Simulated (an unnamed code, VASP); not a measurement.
## ZnF2 in VASP and in the unnamed code

INCAR

```
ALGO = Normal ; EDIFF = 1E-6
ENCUT = 600 ; GGA = PE
GGA_COMPAT = False ; ISIF = 2
ISMEAR = 0 ; LASPH = True
LCHARG = False ; LREAL = False
LWAVE = False ; NBANDS = 35
NELM = 120 ; PREC = Accurate
SIGMA = 0.01
```

Contents of KPOINTS:

```
k-points
0
Gamma
  4 4 6
```

Contents of POSCAR:

```
ZnF2
1.0
    4.8482210506      0.0000000000      0.0000000000
    0.0000000000      4.8482210506      0.0000000000
    0.0000000000      0.0000000000      3.2069203854
Zn F
2 4
Direct
    0.0000000000      0.0000000000      0.0000000000
    0.5000000000      0.5000000000      0.5000000000
    0.3043954841      0.3043954841      0.0000000000
    0.1956045159      0.8043954841      0.5000000000
    0.8043954841      0.1956045159      0.5000000000
    0.6956045159      0.6956045159      0.0000000000
```

Input for the unnamed code:

```yaml
crystal:
  lattice:
    - [4.8482210506, 0.0, 0.0]
    - [0.0, 4.8482210506, 0.0]
    - [0.0, 0.0, 3.2069203854]
  atoms:
    - { symbol: Zn, position: [0.0, 0.0, 0.0] }
    - { symbol: Zn, position: [0.5, 0.5, 0.5] }
    - { symbol: F, position: [0.3043954841, 0.3043954841, 0.0] }
    - { symbol: F, position: [0.1956045159, 0.8043954841, 0.5] }
    - { symbol: F, position: [0.8043954841, 0.1956045159, 0.5] }
    - { symbol: F, position: [0.6956045159, 0.6956045159, 0.0] }
kpoints:
  mp_grid: { grid: [4, 4, 6] }
hamiltonian:
  xc: pbe
scf:
  occupations: { method: fixed }
  n_extra_bands: 5
output:
  forces: true
  stress: true
  eigenvalues: true
```

Alike in both runs: task single point; functional PBE; k mesh 4 × 4 × 6; no spin polarisation.

|  | VASP | unnamed code |
| --- | --- | --- |
| version | VASP 6.6.1 | unnamed code |
| potentials or method | VASP PAW PBE potentials, release 64 (Zn, F) | plane waves, PAW |
| plane-wave cutoff (eV) | 600 | 420 |
| occupations | gaussian, width 0.01 eV | fixed |
| valence electrons in the cell | 52 | 52 |

The unnamed code gave:

- gap on the k mesh at the Fermi level (eV): 3.45
- pressure (GPa): -2.8
- traceless stress, the component that is largest in VASP (GPa): -0.45
- rms of the force components (eV/Å): 0.024

**Question.** Estimate VASP's values.

**Answer.** gap on the k mesh at the Fermi level (eV): 3.39; pressure (GPa): -2.6; traceless stress, the component that is largest in VASP (GPa): -0.28; rms of the force components (eV/Å): 0.018.

Atom by atom the forces differ by 0.006 eV/Å (rms over components).

How long it took:

|  | VASP | unnamed code |
| --- | --- | --- |
| wall time | not given | 1.5 s |
| run on | 1 core | 2 threads |
| processor | Intel Xeon 6975P-C (Granite Rapids) | Arm Neoverse V2 |
| launch command | `mpirun -np 1 vasp_std > vasp.out` | `dft run input.yaml --threads 2 --pin off --max-ram 3686MiB --backend cpu --events-out ev --progress --plain --runs-dir out` |

Each run was timed once on a shared host, so it is rough. A run may also have computed things that aren't shown. The unnamed code was a development build.
